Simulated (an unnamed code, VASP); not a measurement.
# HgTe: VASP beside the unnamed code

INCAR

```
PREC = Accurate ; ENCUT = 520
EDIFF = 1E-6 ; ISMEAR = 0
SIGMA = 0.02 ; LREAL = F
LASPH = T ; NELM = 80
ALGO = Normal ; ISIF = 2
LWAVE = F ; LCHARG = T
GGA = PE ; LELF = T
LVHAR = T ; NBANDS = 36
```

File KPOINTS:

```
Automatic mesh
0
Gamma
  6 6 2
```

POSCAR

```
HgTe
1.0
    4.6424429264      0.0059962511     -0.0007900577
   -2.3160285574      3.9718876761     -0.0128835687
   -0.0017688822     -0.0343290411     10.3483959056
Hg Te
3 3
Direct
    0.2920638526      0.2804832855     -0.0052256170
   -0.0067127915      0.6882725867      0.6532619996
    0.7269363640     -0.0221242107      0.3383654017
    0.4869528383      0.4755015998      0.4779970441
   -0.0017552248      0.5183156589      0.1756623985
    0.4991542618     -0.0173562254      0.8372897504
```

Input for the unnamed code:

```yaml
crystal:
  lattice:
    - [4.6424429264, 0.0059962511, -0.0007900577]
    - [-2.3160285574, 3.9718876761, -0.0128835687]
    - [-0.0017688822, -0.0343290411, 10.3483959056]
  atoms:
    - { symbol: Hg, position: [0.2920638526, 0.2804832855, -0.005225617] }
    - { symbol: Hg, position: [-0.0067127915, 0.6882725867, 0.6532619996] }
    - { symbol: Hg, position: [0.726936364, -0.0221242107, 0.3383654017] }
    - { symbol: Te, position: [0.4869528383, 0.4755015998, 0.4779970441] }
    - { symbol: Te, position: [-0.0017552248, 0.5183156589, 0.1756623985] }
    - { symbol: Te, position: [0.4991542618, -0.0173562254, 0.8372897504] }
basis:
  ecutwfc: 420
kpoints:
  mp_grid: { grid: [6, 6, 2] }
hamiltonian:
  xc: pbe
scf:
  occupations: { method: gaussian, width: 0.02 }
output:
  forces: true
  stress: true
  eigenvalues: true
```

Change from the starting cell: kmesh displaced: [6, 6, 2] Gamma-centred.

Alike in both runs: task single point; functional PBE; k mesh 6 × 6 × 2; occupations gaussian, width 0.02 eV; no spin polarisation.

```csv
,VASP,unnamed code
version,VASP 6.6.1,unnamed code
potentials or method,"VASP PAW PBE potentials, release 64 (Hg, Te), cutoff 520 eV","scalar-relativistic, plane waves, PAW"
valence electrons in the cell,54,108
```

```tsv
	VASP	unnamed code	unnamed code less VASP
gap on the k mesh at the Fermi level (eV)	0.38	0.39	+0.009
least direct gap on the mesh (eV)	0.98	1.00	+0.015
pressure (GPa)	3.5	3.3	-0.16
traceless stress, the component that is largest in VASP (GPa)	-2.31	-2.27	+0.043
rms of the force components (eV/Å)	1.020	1.000	-0.0206
```

Atom by atom the forces differ by 0.026 eV/Å (rms over components). With one functional, cell and mesh, what is left measures potentials, basis and numerics. VASP's potentials hold 54 valence electrons a cell and the unnamed code's 108, so a difference there can come from the potentials and not from the codes.

Neither program's run includes spin-orbit coupling.

Run times:

- unnamed code: 91 s of wall time on 1 thread of an AMD EPYC (Zen 3), started by `dft run input.yaml --threads 1 --pin off --max-ram 2560MiB --backend cpu --events-out ev --progress --plain --runs-dir out`.

Each run was timed once on a shared host, so it is rough. A run may also have computed things that aren't shown. The unnamed code was a development build. These times show the scale of the cost.
